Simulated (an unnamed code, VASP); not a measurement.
InAs in VASP and in the unnamed code

```
In As
1.0
     4.30471    0.00000    0.00000
     0.00000    6.08778    0.00000
     0.00000    0.00000   27.91413
In As
7 7
Direct
  0.50000 0.55854 0.28655
  0.00000 0.98123 0.34224
  0.50000 0.48725 0.42385
  0.00000 0.98374 0.50000
  0.50000 0.48725 0.57615
  0.00000 0.98123 0.65776
  0.50000 0.55854 0.71346
  0.00000 0.76768 0.25946
  0.50000 0.23210 0.34692
  0.00000 0.73930 0.42186
  0.50000 0.23409 0.50000
  0.00000 0.73930 0.57814
  0.50000 0.23210 0.65308
  0.00000 0.76768 0.74054
```

Alike in both runs: functional PBEsol; k mesh 8 × 6 × 1; occupations gaussian, width 0.1 eV; no spin polarisation.

The unnamed code relaxed the structure, and its values are those at the end. VASP's run is a single point on that final structure, the one shown.

```csv
,VASP,unnamed code
version,VASP 6.6.1,unnamed code
potentials or method,"VASP PAW PBE potentials, release 64 (In_d, As)","scalar-relativistic, plane waves, PAW"
plane-wave cutoff (eV),520,420
valence electrons in the cell,126,196
```

The unnamed code gave:

```
gap on the k mesh at the Fermi level (eV) : 0.46
least direct gap on the mesh (eV)         : 0.46
rms of the force components (eV/Å)        : 0.003
```

Problem. Estimate VASP's values.

Solution. gap on the k mesh at the Fermi level (eV): 0.46; least direct gap on the mesh (eV): 0.46; rms of the force components (eV/Å): 0.006.

VASP's potentials were made for PBE, not for PBEsol. With one functional, cell and mesh, what is left measures potentials, basis and numerics. VASP's potentials hold 126 valence electrons a cell and the unnamed code's 196, so a difference there can come from the potentials and not from the codes. The unnamed code's warnings: xc potential rough in thin density.

Run times:

- unnamed code: 18 min of wall time on 2 threads of an Arm Neoverse V1, started by `dft run input.yaml --threads 2 --pin off --max-ram 5120MiB --backend cpu --events-out ev --progress --plain --runs-dir out`.

Each run was timed once on a host shared with other jobs, which can slow it. The unnamed code's time covers its whole relaxation, of 6 steps. The unnamed code was a development build.
